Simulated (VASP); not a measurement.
Set up this calculation in VASP 6.6.1, as the native input.

```
Task                   : single point
Functional             : PBE
Potentials or basis    : VASP PAW PBE potentials, release 64 (Al, V_sv, P, O)
Cutoff                 : 520 eV
k mesh                 : 3 × 3 × 2
Occupations            : fermi-dirac, width 0.02 eV
Spin                   : collinear spin, ferromagnetic start
Starting moments       : [0.0, 0.2, 0.0, 0.0, 0.0, 0.0, 0.0, 0.0, 0.0, 0.0, 0.0, 0.0] μB
Dipole correction      : no
Further INCAR settings : ALGO = Normal; EDIFF = 1e-06; NBANDS = 53
```

The structure of AlVP2O8 (a cell with a defect) lies in POSCAR:

```
AlVP2O8
1.0
    5.0975995200      0.0000000000      0.0000000000
   -2.5487997600      4.4146506900      0.0000000000
    0.0000000000      0.0000000000      8.3441000000
Al V P O
1 1 2 8
Direct
    0.3466246700      0.6651781200      0.0628875200
    0.6812425700      0.3357382500      0.5627048400
    0.3391460300      0.6630227600      0.4343436100
    0.6642699000      0.3196269600      0.9383152000
    0.3195981800      0.6606853600      0.2590448000
    0.6721659600      0.3367566500      0.7553585500
    0.5090276600      0.4979240700      0.9988485700
    0.0372491000      0.5242040000      0.5004283100
    0.5006361700      0.0213215000      0.0060266300
    0.5019396100      0.5167830900      0.4938806300
    0.9842121300      0.4915399200      0.9960906900
    0.4971794100      0.9918246300      0.4853673800
```

The input as run:

INCAR

```
SYSTEM = AlVP2O8
PREC = Accurate
ENCUT = 520
EDIFF = 1E-6
ISMEAR = -1
SIGMA = 0.02
LREAL = .FALSE.
LASPH = .TRUE.
NELM = 150
ALGO = Normal
ISIF = 2
LWAVE = .FALSE.
LCHARG = .FALSE.
ISPIN = 2
MAGMOM = 0 0.2 0 0 0 0 0 0 0 0 0 0
LORBIT = 11
LMAXMIX = 4
GGA = PE
NBANDS = 53
```

KPOINTS

```
Automatic mesh
0
G
  3 3 2
  0 0 0
```

Potentials or basis: VASP PAW PBE potentials, release 64 (Al, V_sv, P, O).

Command:

```console
$ cat potpaw_PBE.64/Al/POTCAR potpaw_PBE.64/V_sv/POTCAR potpaw_PBE.64/P/POTCAR potpaw_PBE.64/O/POTCAR > POTCAR
$ mpirun -np 1 vasp_std > vasp.out
```

Results of the run:

| Quantity | Value |
| --- | --- |
| Pressure | 33.4 GPa |
| Largest force | 9.751 eV/Å |
| Band gap on the k mesh | 0.27 eV |
| Net moment | 2.00 μB per cell |
| Site moments | Al +0.00; V +1.64; P +0.02, +0.01; O +0.01, +0.00, +0.02 (each value once) μB |
| Valence electrons inside the program's atomic spheres | Al 0.96; V 12.66; P 2.62, 2.50; O 5.37, 5.30, 5.33, 5.39, 5.34, 5.31 (each value once) |

Caveat: the k points lie up to 0.47 Å⁻¹ apart.

It took 4.9 min on 1 thread of Intel(R) Xeon(R) Platinum 8488C (Sapphire Rapids) (shared host), peak memory 0.47 GiB.
